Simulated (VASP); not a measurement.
Set up this calculation in VASP 6.6.1, as the native input.

```yaml
Task: single point
Functional: PBE
Potentials_or_basis: VASP PAW PBE potentials, release 64 (Mg)
Cutoff: 520 eV
k_mesh: 10 × 10 × 10
Occupations: gaussian, width 0.1 eV
Spin: no spin polarisation
Dipole_correction: no
Further_INCAR_settings: ALGO = Normal; EDIFF = 1e-06; NBANDS = 7
```

The structure of Mg lies in POSCAR:

```
Mg
1.0
    3.4153260000      0.0000000000      0.0000000000
    0.0000000000      3.4153260000      0.0000000000
    0.0000000000      0.0000000000      3.4153260000
Mg
1
Direct
    0.5000000000      0.5000000000      0.5000000000
```

These files were run (other wordings do the same):

INCAR

```
PREC = Accurate
ENCUT = 520
EDIFF = 1E-6
ISMEAR = 0
SIGMA = 0.1
LREAL = F
LASPH = T
NELM = 120
ALGO = Normal
ISIF = 2
LWAVE = F
LCHARG = T
GGA = PE
LELF = T
LVHAR = T
NBANDS = 7
GGA_COMPAT = F
```

KPOINTS

```
regular mesh
0
Gamma
  10 10 10
```

Potentials or basis: VASP PAW PBE potentials, release 64 (Mg).

Launch:

```console
$ cat potpaw_PBE.64/Mg/POTCAR > POTCAR
$ mpirun -np 1 vasp_std > vasp.out
```

Results of the run:

The pressure is -3.9 GPa and the band gap on the k mesh is zero (bands 1 and 2 overlap by 4.52 eV).

Wall time 22 s on 1 thread of Intel Xeon 8259CL, with other jobs on the host, peak memory 0.16 GiB.
